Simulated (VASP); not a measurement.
Write the native input for VASP 6.6.1 that does the following.

- Task: single point
- Functional: PBE
- Potentials or basis: VASP PAW PBE potentials, release 64 (Dy_3, Be), 4f in core
- Cutoff: 600 eV
- k mesh: 12 × 12 × 10
- Occupations: gaussian, width 0.1 eV
- Spin: no spin polarisation
- Dipole correction: no
- Further INCAR settings: ALGO = Normal; EDIFF = 1e-06; NBANDS = 19

The structure of DyBe lies in POSCAR:

```
DyBe
1.0
    4.7684559879      0.0000000000      0.0000000000
   -2.3842279939      4.1296040223      0.0000000000
    0.0000000000      0.0000000000      4.0286544991
Dy Be
2 2
Direct
    0.3333333333      0.6666666667      0.2500000000
    0.6666666667      0.3333333333      0.7500000000
    0.0000000000      0.0000000000      0.0000000000
    0.0000000000      0.0000000000      0.5000000000
```

The cell was generated, and may not be a known phase.

The input as run:

INCAR

```
PREC = Accurate
ENCUT = 600
EDIFF = 1E-6
ISMEAR = 0
SIGMA = 0.1
LREAL = F
LASPH = T
NELM = 200
ALGO = Normal
ISIF = 2
LWAVE = F
LCHARG = F
GGA = PE
NBANDS = 19
GGA_COMPAT = F
LMAXMIX = 6
```

KPOINTS

```
Automatic mesh
0
Gamma
  12 12 10
```

Potentials or basis: VASP PAW PBE potentials, release 64 (Dy_3, Be), 4f in core.

Command:

```console
$ cat potpaw_PBE.64/Dy_3/POTCAR potpaw_PBE.64/Be/POTCAR > POTCAR
$ mpirun -np 1 vasp_std > vasp.out
```

Results of the run:

The pressure is 0.2 GPa and the band gap on the k mesh is zero (bands 11 and 12 overlap by 2.43 eV).

Caveat: spin-orbit coupling is left out, which moves the levels of the heavy elements; the 4f electrons are frozen in the core, so they carry no moment and show no levels.

Wall time 85 s on 1 thread of Intel(R) Xeon(R) 6975P-C (Granite Rapids), on a shared host, peak memory 0.35 GiB.
